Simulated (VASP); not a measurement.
Runs of VASP 6.6.1 on ZrV3. The structure is that of space group Pm-3m (No. 221), or close to it. The cells are those of the table. 

```csv
task,cell,k mesh,cutoff (eV),gap on the mesh (eV),pressure (GPa),relaxed volume (Å³/atom)
single point,"a = 4.014 Å, 4 atoms",4 × 4 × 4,520,none,0.1,-
relaxation of cell and atoms,"relaxed from a = 3.773 Å, 4 atoms",4 × 4 × 4,600,none,-0.1,(a)
single point,"a = 4.014 Å, 4 atoms",12 × 12 × 12,520,none,0.1,-
relaxation of cell and atoms,"relaxed from a = 4.014 Å, 4 atoms",12 × 12 × 12,600,none,0.0,16.18
```

Alike in all rows: level PBE; potentials or basis VASP PAW PBE potentials, release 64 (Zr_sv, V_sv); no spin polarisation; smearing gaussian 0.1 eV.

**Question.** Fill in the values left out.

**Answer.** (a) 16.20.

Caveats: some runs use coarse meshes; the volume moved by over 15 % at a fixed basis, so the end points are rough (at least some runs).

A k mesh can miss the band edges, and the runs leave out spin-orbit coupling on Zr.

A gap of «none» marks levels without a gap at the run's occupations.

Wall-clock times with 4 atoms in the input: PBE single point (2 runs), 28 s to 3.3 min each; PBE cell relaxation (2 runs), 52 s to 6.5 min each. They ran on one MPI rank of Intel Xeon 6975P-C (Granite Rapids). Launch command: `mpirun -np 1 vasp_std > vasp.out`. Each time covers all that its run computed. The hosts were shared with other jobs.
